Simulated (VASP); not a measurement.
Here is a VASP 6.6.1 calculation.

The input POSCAR:

```
Ti
1.0
    2.7252785801      0.0000000000      0.0000000000
    0.0000000000      2.7252785801      0.0000000000
    0.0000000000      0.0000000000      2.7252785801
Ti
1
Direct
    0.0000000000      0.0000000000      0.0000000000
```

Contents of INCAR.step1:

```
ALGO = Normal
EDIFF = 1E-4
ENCUT = 520
GGA = PE
ISMEAR = -1
ISPIN = 2
LASPH = T
LCHARG = F
LMAXMIX = 4
LREAL = F
LWAVE = T
MAGMOM = 1.271
NBANDS = 16
NELM = 150
PREC = Accurate
SIGMA = 0.05
```

Contents of INCAR.step2:

```
ALGO = Normal
EDIFF = 1E-6
ENCUT = 520
ISIF = 2
ISMEAR = -1
ISPIN = 2
ISTART = 1
LASPH = T
LCHARG = F
LMAXMIX = 4
LMIXTAU = T
LORBIT = 11
LREAL = F
LWAVE = F
MAGMOM = 1.271
METAGGA = R2SCAN
NBANDS = 16
NELM = 150
PREC = Accurate
SIGMA = 0.05
```

Contents of KPOINTS:

```
k-points
0
Gamma
  19 19 19
```

Potentials or basis: VASP PAW PBE potentials, release 64 (Ti_sv).

The run is started by

```console
$ cat potpaw_PBE.64/Ti_sv/POTCAR > POTCAR
$ cp INCAR.step1 INCAR
$ mpirun -np 1 vasp_std > vasp.out
$ cp INCAR.step2 INCAR
$ mpirun -np 1 vasp_std > vasp.out
```

**Question.** Predict the net moment.

**Answer.** 1.68 μB per cell.

**Question.** Predict the pressure.

**Answer.** -2.2 GPa.

**Question.** Estimate the site moments.

**Answer.** Ti +1.32 μB.

Caveat: the PAW data sets were made with another functional, which shifts forces and pressure a little.

The r2SCAN single point behind this took 4.5 min of wall time on one MPI rank of Intel Xeon Platinum 8488C (Sapphire Rapids). The host was shared with other jobs, which can slow a run.
